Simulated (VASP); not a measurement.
AlNi:

```
Al Ni
1.0
     2.88100    0.00000    0.00000
     0.00000    2.88100    0.00000
     0.00000    0.00000    2.88100
Al Ni
1 1
Direct
  0.00000 0.00000 0.00000
  0.50000 0.50000 0.50000
```

* Program: VASP 6.6.1
* Task: relaxation of cell and atoms
* Functional: PBEsol
* Potentials or basis: VASP PAW PBE potentials, release 64 (Al, Ni)
* Cutoff: 600 eV
* k mesh: 14 × 14 × 14
* Occupations: fermi-dirac, width 0.05 eV
* Spin: no spin polarisation

At the start: pressure -3.1 GPa; volume 11.96 Å³/atom.

**Question.** Where does the relaxation end?

**Answer.** Over 3 steps the energy falls by 2.2 meV/atom and the volume is 11.73 Å³/atom (-1.9 %); space group Pm-3m (No. 221, to 0.1 Å) before and after.

Step by step:
```
step  energy change (eV)  largest force (eV/Å)  pressure (GPa)  volume (Å³)
   1              0.0000                0.0000           -3.13        23.91
   2             -0.0015                0.0000            2.69        23.11
   3             -0.0044                0.0000            0.00        23.47
```

Final structure:
```yaml
crystal:
  lattice:
    - [2.86296, 0.00000, 0.00000]
    - [0.00000, 2.86296, 0.00000]
    - [0.00000, 0.00000, 2.86296]
  atoms:
    - { symbol: Al, position: [0.00000, 0.00000, 0.00000] }
    - { symbol: Ni, position: [0.50000, 0.50000, 0.50000] }
```

Caveat: the PAW data sets were made with another functional, which shifts forces and pressure a little.

Cost: the PBEsol cell relaxation behind this (2 atoms in its input) took 43 s of wall time on one MPI rank of Intel Xeon (Emerald Rapids). Launch command: `mpirun -np 1 vasp_std > vasp.out`. The host was shared, so the time is rough.
